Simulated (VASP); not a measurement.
Set up this calculation in VASP 6.6.1, as the native input.

```yaml
Task: single point
Functional: PBEsol
Potentials_or_basis: VASP PAW PBE potentials, release 64 (Ta_pv, N, Al)
Cutoff: 520 eV
k_mesh: 4 × 4 × 4
Occupations: methfessel-paxton, width 0.1 eV
Spin: no spin polarisation
Dipole_correction: no
Further_INCAR_settings: ALGO = Normal; EDIFF = 1e-06; NBANDS = 80
```

The structure of Ta8AlN8 (a cell with a defect) lies in POSCAR:

```
Ta8AlN8
1.0
    0.0000000000      4.4157308800      4.4157308800
    4.4157308800      0.0000000000      4.4157308800
    4.4157308800      4.4157308800      0.0000000000
Ta N Al
8 8 1
Direct
    0.2249026700      0.1360423800      0.1653629000
    0.2555284000      0.3535842800      0.7180581600
    0.2649347700      0.6993063200      0.2457506400
    0.2595063700      0.7670210900      0.7379897000
    0.7384241600      0.2635806600      0.2447659100
    0.7184406300      0.2450213800      0.8085517200
    0.7292630500      0.7964782900      0.2763097300
    0.8037053800      0.7508672400      0.7317469400
    0.0116546400      0.0001771700     -0.0013850600
   -0.0429772000      0.0569759000      0.5319519300
   -0.0159460800      0.5312912600      0.0206325500
   -0.0392234600      0.5009277600      0.5178060600
    0.5689547600     -0.0761241300      0.0010569900
    0.5114817700      0.0084013600      0.5696634500
    0.5343593200      0.5477415100     -0.0491504100
    0.5426998300      0.5123036000      0.4868715300
    0.2794301500      0.2523919700      0.3996515200
```

The input as run:

INCAR

```
SYSTEM = Ta8AlN8
  PREC = Accurate
  ENCUT = 520
  EDIFF = 1E-6
  ISMEAR = 1
  SIGMA = 0.1
  LREAL = .FALSE.
  LASPH = .TRUE.
  NELM = 120
  ALGO = Normal
  ISIF = 2
  LWAVE = .FALSE.
  LCHARG = .FALSE.
  GGA = PS
  NBANDS = 80
  GGA_COMPAT = .FALSE.
```

KPOINTS

```
regular mesh
0
G
  4 4 4
  0 0 0
```

Potentials or basis: VASP PAW PBE potentials, release 64 (Ta_pv, N, Al).

Launch:

```bash
$ cat potpaw_PBE.64/Ta_pv/POTCAR potpaw_PBE.64/N/POTCAR potpaw_PBE.64/Al/POTCAR > POTCAR
$ mpirun -np 1 vasp_std > vasp.out
```

It gave:

```yaml
Pressure: 42.6 GPa
Largest_force: 0.137 eV/Å
Band_gap_on_the_k_mesh: zero (an odd number of electrons rules out a gap without spin polarisation)
```

Caveat: the PAW data sets were made with another functional, which shifts forces and pressure a little; spin-orbit coupling is left out, which moves the levels of the heavy elements; an odd number of electrons without spin polarisation forces a metal; a magnetic or distorted state may lie lower.

It took 21 min on 1 thread of Intel Xeon 8259CL, on a shared host, peak memory 0.55 GiB.
